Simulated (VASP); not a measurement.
# TiTe in VASP: a series of runs, part 2 of 2

VASP 6.6.1.

### 5 Single point, r2SCAN+U

Contents of POSCAR:

```
TiTe
1.0
    0.0000000000      3.3105989600      3.3105989600
    3.3105989600      0.0000000000      3.3105989600
    3.3105989600      3.3105989600      0.0000000000
Ti Te
1 1
Direct
    0.0000000000      0.0000000000      0.0000000000
    0.2500000000      0.2500000000      0.2500000000
```

Contents of INCAR.step1:

```
PREC     = Accurate       # precision mode
ENCUT    = 550            # plane-wave cutoff, eV
ISMEAR   = -1             # smearing method
SIGMA    = 0.05           # smearing width, eV
LREAL    = F              # projectors in reciprocal space
LASPH    = T              # aspherical terms in the spheres
NELM     = 200            # most SCF steps
LMAXMIX  = 4              # l up to which the mixer works
LDAU     = T              # DFT+U
LDAUTYPE = 2            
LDAUL    = 2 -1           # shell
LDAUU    = 2 0            # U, eV
LDAUJ    = 0 0          
NBANDS   = 16             # bands
GGA      = PE             # functional
ALGO     = Normal         # electronic algorithm
EDIFF    = 1E-5           # SCF threshold, eV
LWAVE    = T              # write WAVECAR
LCHARG   = F              # write CHGCAR
GGA_COMPAT= F
```

Contents of INCAR.step2:

```
PREC     = Accurate       # precision mode
ENCUT    = 550            # plane-wave cutoff, eV
EDIFF    = 1E-6           # SCF threshold, eV
ISMEAR   = -1             # smearing method
SIGMA    = 0.05           # smearing width, eV
LREAL    = F              # projectors in reciprocal space
LASPH    = T              # aspherical terms in the spheres
NELM     = 200            # most SCF steps
ALGO     = Normal         # electronic algorithm
ISIF     = 2              # what is computed and relaxed
LWAVE    = F              # write WAVECAR
LCHARG   = F              # write CHGCAR
LMAXMIX  = 4              # l up to which the mixer works
LDAU     = T              # DFT+U
LDAUTYPE = 2            
LDAUL    = 2 -1           # shell
LDAUU    = 2 0            # U, eV
LDAUJ    = 0 0          
LDAUPRINT= 1            
METAGGA  = R2SCAN         # meta-GGA
LMIXTAU  = T            
NBANDS   = 16             # bands
ISTART   = 1            
GGA_COMPAT= F
```

Contents of KPOINTS:

```
regular mesh
0
Gamma
  7 7 7
```

Potentials or basis: VASP PAW PBE potentials, release 64 (Ti_sv, Te).

Started as:

```
cat potpaw_PBE.64/Ti_sv/POTCAR potpaw_PBE.64/Te/POTCAR > POTCAR
cp INCAR.step1 INCAR
mpirun -np 1 vasp_std > vasp.out
cp INCAR.step2 INCAR
mpirun -np 1 vasp_std > vasp.out
```

OUTCAR:

```text
PREC = Accurate
   ENCUT = 550
   EDIFF = 1E-6
   ISMEAR = -1
   LREAL = F
   LASPH = T
   NELM = 200
   ISIF = 2
   METAGGA = R2SCAN
   ISTART = 1

 ion  position               nearest neighbor table
   1  0.000  0.000  0.000-   2 2.87   2 2.87   2 2.87   2 2.87
   2  0.250  0.250  0.250-   1 2.87   1 2.87   1 2.87   1 2.87

  LATTYP: Found a face centered cubic cell.
 ALAT       =     6.6211979200

  Lattice vectors:

 A1 = (   0.0000000000,   3.3105989600,   3.3105989600)
 A2 = (   3.3105989600,   0.0000000000,   3.3105989600)
 A3 = (   3.3105989600,   3.3105989600,   0.0000000000)

Analysis of symmetry for initial positions (statically):
=====================================================================
 Subroutine PRICEL returns:
 Original cell was already a primitive cell.

 Routine SETGRP: Setting up the symmetry group for a
 face centered cubic supercell.

 Subroutine GETGRP returns: Found 24 space group operations
 (whereof 24 operations were pure point group operations)
 out of a pool of 48 trial point group operations.

The static configuration has the point symmetry T_d .

[... 189 lines left out ...]
  energy without entropy =      -36.85485935  energy(sigma->0) =      -36.87600890

 E-fermi :   4.6007     XC(G=0):  -8.7204

 val. band max:        4.5997390263   @ k =   0.4286   0.0000   0.0000
 cond. band min:       4.6060377297   @ k =  -0.4286   0.2857   0.1429
 fundamental gap:      0.0062987034
 Fermi energy:         4.6006602479

 k-point     1 :       0.0000    0.0000    0.0000
  band No.  band energies     occupation
      1     -56.3974      2.00000
      2     -31.6029      2.00000
      3     -31.6029      2.00000
      4     -31.6028      2.00000
      5      -8.1300      2.00000
      6       1.0960      2.00000
[... 357 lines left out ...]
      3     -31.6054      2.00000
      4     -31.6045      2.00000
      5      -7.5439      2.00000
      6       0.0480      2.00000
[... 8 lines left out ...]
     15       9.5677      0.00000
     16      10.3110      0.00000

------------------------ aborting loop because EDIFF is reached ----------------------------------------

  FORCE on cell =-STRESS in cart. coord.  units (eV):
  Direction    XX          YY          ZZ          XY          YZ          ZX
  --------------------------------------------------------------------------------------
  -------------------------------------------------------------------------------------
  Total       -2.9720915     -2.9720915     -2.9720915      0.0000000     -0.0000000      0.0000000
  in kB      -65.6180066    -65.6180066    -65.6180066      0.0000000     -0.0000000      0.0000000
  external PRESSURE =     -65.6180066 kB  Pullay stress =       0.0000000 kB

 VOLUME and BASIS-vectors are now :
 -----------------------------------------------------------------------------
  energy-cutoff  :      550.00
  volume of cell :       72.57
      direct lattice vectors                 reciprocal lattice vectors
     0.000000000  3.310598960  3.310598960    -0.151030072  0.151030072  0.151030072
     3.310598960  0.000000000  3.310598960     0.151030072 -0.151030072  0.151030072
     3.310598960  3.310598960  0.000000000     0.151030072  0.151030072 -0.151030072

 POSITION                                       TOTAL-FORCE (eV/Angst)
 -----------------------------------------------------------------------------------
      0.00000      0.00000      0.00000        -0.000000     -0.000000     -0.000000
      1.65530      1.65530      1.65530         0.000000      0.000000      0.000000
 -----------------------------------------------------------------------------------
    total drift:                                0.000000      0.000000      0.000000

  FREE ENERGIE OF THE ION-ELECTRON SYSTEM (eV)
  ---------------------------------------------------
  free  energy   TOTEN  =       -36.8971584534 eV

  energy  without entropy=      -36.8548593505  energy(sigma->0) =      -36.87600890
```

OSZICAR.step1:

```text
N       E                     dE             d eps       ncg     rms          rms(c)
DAV:   1     0.132974606014E+03    0.13297E+03   -0.85239E+03   640   0.108E+03
DAV:   2    -0.205643002987E+00   -0.13318E+03   -0.12912E+03   664   0.283E+02
DAV:   3    -0.109668992946E+02   -0.10761E+02   -0.10600E+02  1136   0.765E+01
DAV:   4    -0.112555323995E+02   -0.28863E+00   -0.28732E+00   728   0.120E+01
DAV:   5    -0.112667094941E+02   -0.11177E-01   -0.11175E-01  1040   0.210E+00    0.858E+00
DAV:   6    -0.970841296694E+01    0.15583E+01   -0.20292E+01   848   0.303E+01    0.527E+00
DAV:   7    -0.931979334723E+01    0.38862E+00   -0.25409E+00   768   0.147E+01    0.211E+00
DAV:   8    -0.931763803454E+01    0.21553E-02   -0.11992E-01   816   0.244E+00    0.618E-01
DAV:   9    -0.931935297890E+01   -0.17149E-02   -0.18568E-02   816   0.116E+00    0.290E-01
DAV:  10    -0.932028557971E+01   -0.93260E-03   -0.50694E-03   808   0.386E-01    0.157E-01
DAV:  11    -0.932081157991E+01   -0.52600E-03   -0.12614E-03   760   0.209E-01    0.738E-02
DAV:  12    -0.932102705698E+01   -0.21548E-03   -0.76051E-04   752   0.846E-02    0.385E-02
DAV:  13    -0.932104704065E+01   -0.19984E-04   -0.43190E-05   648   0.373E-02    0.171E-02
DAV:  14    -0.932106315607E+01   -0.16115E-04   -0.12341E-04   528   0.391E-02    0.369E-03
DAV:  15    -0.932106293831E+01    0.21776E-06   -0.21079E-06   432   0.149E-02
   1 F= -.93210629E+01 E0= -.92955277E+01  d E =-.510704E-01
```

Run time: 2.1 min. Hardware: 1 thread of Intel Xeon 8481C, shared host; peak memory 0.22 GiB.

Results:

| Item | Value |
| --- | --- |
| Free energy | -36.8972 eV |
| Pressure | -6.6 GPa |
| Band gap on the k mesh | zero (bands 9 and 10 overlap by 0.45 eV) |

Eigenvalues of the final occupation matrices:
| site | spin | trace | eigenvalues |
| --- | --- | --- | --- |
| site 1 d | 1 | 0.91 | 0.08 0.08 0.25 0.25 0.25 |
| site 1 d | 2 | 0.91 | 0.08 0.08 0.25 0.25 0.25 |

Caveat: the cell stands under tension; the PAW data sets were made with another functional, which shifts forces and pressure a little; spin-orbit coupling is left out, which moves the levels of the heavy elements; U without spin polarisation on a metal has little footing; the U is typed as a test and isn't derived for this compound.

### 6 Single point, PBE

Contents of INCAR:

```
SYSTEM = TiTe
PREC = Accurate
ENCUT = 500
EDIFF = 1E-6
ISMEAR = -1
SIGMA = 0.05
LREAL = .False.
LASPH = .True.
NELM = 120
ALGO = Normal
ISIF = 2
LWAVE = .False.
LCHARG = .False.
GGA = PE
NBANDS = 16
GGA_COMPAT = .False.
```

Contents of KPOINTS:

```
Automatic mesh
0
Gamma
  6 6 6
  0 0 0
```

POSCAR is that of step 5.

Potentials or basis: VASP PAW PBE potentials, release 64 (Ti_sv, Te).

Started as:

```
cat potpaw_PBE.64/Ti_sv/POTCAR potpaw_PBE.64/Te/POTCAR > POTCAR
mpirun -np 1 vasp_std > vasp.out
```

OUTCAR:

```text
SYSTEM = TiTe
   PREC = Accurate
   ENCUT = 500
   EDIFF = 1E-6
   ISMEAR = -1
   LREAL = .False.
   LASPH = .True.
   NELM = 120
   ISIF = 2
   GGA = PE

 ion  position               nearest neighbor table
   1  0.000  0.000  0.000-   2 2.87   2 2.87   2 2.87   2 2.87
   2  0.250  0.250  0.250-   1 2.87   1 2.87   1 2.87   1 2.87

  LATTYP: Found a face centered cubic cell.
 ALAT       =     6.6211979200

  Lattice vectors:

 A1 = (   0.0000000000,   3.3105989600,   3.3105989600)
 A2 = (   3.3105989600,   0.0000000000,   3.3105989600)
 A3 = (   3.3105989600,   3.3105989600,   0.0000000000)

Analysis of symmetry for initial positions (statically):
=====================================================================
 Subroutine PRICEL returns:
 Original cell was already a primitive cell.

 Routine SETGRP: Setting up the symmetry group for a
 face centered cubic supercell.

 Subroutine GETGRP returns: Found 24 space group operations
 (whereof 24 operations were pure point group operations)
 out of a pool of 48 trial point group operations.

The static configuration has the point symmetry T_d .

Analysis of symmetry for dynamics (positions and initial velocities):
=====================================================================
 Subroutine PRICEL returns:
 Original cell was already a primitive cell.

 Routine SETGRP: Setting up the symmetry group for a
 face centered cubic supercell.

 Subroutine GETGRP returns: Found 24 space group operations
 (whereof 24 operations were pure point group operations)
 out of a pool of 48 trial point group operations.

The dynamic configuration has the point symmetry T_d .

 Subroutine INISYM returns: Found 24 space group operations
 (whereof 24 operations are pure point group operations),
 and found     1 'primitive' translations
[... 99 lines left out ...]
   EMIN   =  10.00;   EMAX   =-10.00  energy-range for DOS
   EFERMI =   0.00;   METHOD = LEGACY
   ISMEAR =    -1;   SIGMA  =   0.05  broadening in eV -4-tet -1-fermi 0-gaus
   EFERMI_NEDOS =   21; number of points for ismear=-14 and -15
   IALGO  =     38    algorithm
   IMIX   =      4    mixing-type and parameters
     AMIX     =   0.40;   BMIX     =  1.00
     AMIX_MAG =   1.60;   BMIX_MAG =  1.00
  volume/ion in A,a.u.               =      36.28       244.86
  Fermi-wavevector in a.u.,A,eV,Ry     =   1.028606  1.943784 14.395379  1.058030
  Thomas-Fermi vector in A             =   2.162611
   LORBIT       =      0    0 simple, 1 ext, 2 COOP (PROOUT), +10 PAW based schemes
   GGA     = PE    functional components
   LHFCALC =     F    Hartree Fock is set to
   AEXX    =    0.0000 exact exchange contribution
   IVDW    =     0    specifies the selected vdW correction
   LEPSILON=     F    determine dielectric tensor
   LRPA    =     F    only Hartree local field effects (RPA)
 non-spin polarized calculation
  energy-cutoff  :      500.00
  volume of cell :       72.57
 maximum number of plane-waves:      1868
 NGX is ok and might be reduce to    36
   NGX = 17   NGY = 17   NGZ = 17

 number of electron      17.9999997 magnetization

 Free energy of the ion-electron system (eV)
  ---------------------------------------------------
  ext. energy  EPLUGINS =         0.00000000
  ---------------------------------------------------
  free energy    TOTEN  =       -10.82625601 eV

  energy without entropy =      -10.76278225  energy(sigma->0) =      -10.79451913

 E-fermi :   4.2901     XC(G=0):  -8.2855

 val. band max:        4.2686147589   @ k =  -0.3333   0.5000   0.1667
 cond. band min:       4.2977740433   @ k =  -0.3333   0.1667   0.0000
 fundamental gap:      0.0291592844
 Fermi energy:         4.2900945643

 k-point     1 :       0.0000    0.0000    0.0000
  band No.  band energies     occupation
      1     -53.5254      2.00000
      2     -29.7970      2.00000
      3     -29.7970      2.00000
      4     -29.7970      2.00000
      5      -7.6059      2.00000
      6       1.3331      2.00000
[... 281 lines left out ...]
      3     -29.7992      2.00000
      4     -29.7987      2.00000
      5      -7.0491      2.00000
      6       0.1232      2.00000
[... 8 lines left out ...]
     15       8.9648      0.00000
     16      10.4955      0.00000

------------------------ aborting loop because EDIFF is reached ----------------------------------------

  FORCE on cell =-STRESS in cart. coord.  units (eV):
  Direction    XX          YY          ZZ          XY          YZ          ZX
  --------------------------------------------------------------------------------------
  -------------------------------------------------------------------------------------
  Total       -2.8016932     -2.8016932     -2.8016932      0.0000000     -0.0000000     -0.0000000
  in kB      -61.8559448    -61.8559448    -61.8559448      0.0000000     -0.0000000     -0.0000000
  external PRESSURE =     -61.8559448 kB  Pullay stress =       0.0000000 kB

 VOLUME and BASIS-vectors are now :
 -----------------------------------------------------------------------------
  energy-cutoff  :      500.00
  volume of cell :       72.57
      direct lattice vectors                 reciprocal lattice vectors
     0.000000000  3.310598960  3.310598960    -0.151030072  0.151030072  0.151030072
     3.310598960  0.000000000  3.310598960     0.151030072 -0.151030072  0.151030072
     3.310598960  3.310598960  0.000000000     0.151030072  0.151030072 -0.151030072

 POSITION                                       TOTAL-FORCE (eV/Angst)
 -----------------------------------------------------------------------------------
      0.00000      0.00000      0.00000        -0.000000     -0.000000     -0.000000
      1.65530      1.65530      1.65530         0.000000      0.000000      0.000000
 -----------------------------------------------------------------------------------
    total drift:                                0.000000      0.000000      0.000000

  FREE ENERGIE OF THE ION-ELECTRON SYSTEM (eV)
  ---------------------------------------------------
  free  energy   TOTEN  =       -10.8262560110 eV

  energy  without entropy=      -10.7627822534  energy(sigma->0) =      -10.79451913
```

Wall time 35 s (1 thread of Intel Xeon (Emerald Rapids), shared host); peak memory 0.21 GiB.

Results:

- Free energy: -10.8263 eV
- Pressure: -6.2 GPa
- Band gap on the k mesh: zero (bands 9 and 10 overlap by 0.17 eV)

Caveat: the cell stands under tension; spin-orbit coupling is left out, which moves the levels of the heavy elements.

### 7 Overview

| level | spin | U | fixed moment (μB) | cell | k mesh | cutoff (eV) | smearing | gap on the mesh (eV) | pressure (GPa) | largest force (eV/Å) |
| --- | --- | --- | --- | --- | --- | --- | --- | --- | --- | --- |
| PBE | collinear, zero start | - | 0.0 | a = 4.682 Å, angles 60.0°, 2 atoms | 5 × 5 × 5 | 500 | gaussian 0.05 eV | - | -6.3 | - |
| PBE | off | - | - | a = 4.682, b = 4.682, c = 4.729 Å, angles 59.7, 59.7, 59.3°, 2 atoms | 6 × 6 × 6 | 500 | fermi-dirac 0.05 eV | none | -6.2 | 0.10 |
| PBE | off | - | - | a = 4.682, b = 4.682, c = 4.635 Å, angles 60.3, 60.3, 60.7°, 2 atoms | 6 × 6 × 6 | 500 | fermi-dirac 0.05 eV | none | -6.2 | 0.10 |
| r2SCAN+U | off | Ti d U = 2.0 eV | - | a = 4.682 Å, angles 60.0°, 2 atoms | 7 × 7 × 7 | 550 | fermi-dirac 0.05 eV | none | -6.6 | - |
| PBE | off | - | - | a = 4.682 Å, angles 60.0°, 2 atoms | 6 × 6 × 6 | 500 | fermi-dirac 0.05 eV | none | -6.2 | - |

Alike in all rows: task single point; potentials or basis VASP PAW PBE potentials, release 64 (Ti_sv, Te).

The pressure there spans -6.6 GPa (r2SCAN+U) to -6.2 GPa (PBE); a positive pressure means that this level wants a larger cell, a negative one a smaller.

Caveats: the cell stands under tension; spin-orbit coupling is left out, which moves the levels of the heavy elements; the total moment is fixed, so each spin has its own Fermi level (at least some runs); the PAW data sets were made with another functional, which shifts forces and pressure a little (at least some runs); U without spin polarisation on a metal has little footing (at least some runs); the U is typed as a test and isn't derived for this compound (at least some runs).

Absolute energies hang on the potentials; compare differences alone.

The gap in the log of VASP goes by the Fermi energy; the results here count the filled bands.